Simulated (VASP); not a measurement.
Write the native input for VASP 6.6.1 that does the following.

| Item | Value |
| --- | --- |
| Task | single point |
| Functional | PBE |
| Potentials or basis | VASP PAW PBE potentials, release 64 (Na_pv, Ti_sv, O) |
| Cutoff | 520 eV |
| k mesh | 8 × 8 × 4 |
| Occupations | gaussian, width 0.1 eV |
| Spin | no spin polarisation |
| Dipole correction | no |
| Further INCAR settings | ALGO = Normal; EDIFF = 1e-06; NBANDS = 39 |

The structure of Na4TiO3 lies in POSCAR:

```
Na4TiO3
1.0
    2.7556315860     -2.7019149237      0.0213126662
    2.7556315860      2.7019149237      0.0213126662
   -0.8348125833      0.0000000000      7.4108507422
Na Ti O
4 1 3
Direct
    0.0332867541      0.3160157064      0.8913435839
    0.6839842936      0.9667132459      0.1086564161
    0.4927297137      0.6283757469      0.7073342645
    0.3716242531      0.5072702863      0.2926657355
    0.9570945110      0.0429054890      0.5000000000
    0.9687113538      0.5450113549      0.5418320276
    0.4549886451      0.0312886462      0.4581679724
    0.5371899186      0.4628100814      0.0000000000
```

The input as run:

INCAR

```
SYSTEM = Na4TiO3
PREC     = Accurate       ! precision mode
ENCUT    = 520            ! plane-wave cutoff, eV
EDIFF    = 1E-6           ! SCF threshold, eV
ISMEAR   = 0              ! smearing method
SIGMA    = 0.1            ! smearing width, eV
LREAL    = .FALSE.        ! projectors in reciprocal space
LASPH    = .TRUE.         ! aspherical terms in the spheres
NELM     = 80             ! most SCF steps
ALGO     = Normal         ! electronic algorithm
ISIF     = 2              ! what is computed and relaxed
LWAVE    = .FALSE.        ! write WAVECAR
LCHARG   = .FALSE.        ! write CHGCAR
GGA      = PE             ! functional
NBANDS   = 39             ! bands
```

KPOINTS

```
regular mesh
0
G
  8 8 4
  0 0 0
```

Potentials or basis: VASP PAW PBE potentials, release 64 (Na_pv, Ti_sv, O).

Launch:

```bash
$ cat potpaw_PBE.64/Na_pv/POTCAR potpaw_PBE.64/Ti_sv/POTCAR potpaw_PBE.64/O/POTCAR > POTCAR
$ mpirun -np 1 vasp_std > vasp.out
```

Results of the run:

```
Pressure               : 7.5 GPa
Largest force          : 0.035 eV/Å
Band gap on the k mesh : 0.12 eV (least direct gap 0.42 eV)
```

Caveat: the cell stands under pressure.

Run time: 3.3 min on 1 thread of AMD EPYC 9R45 96-Core Processor (Zen 5), on a shared host, peak memory 0.36 GiB.
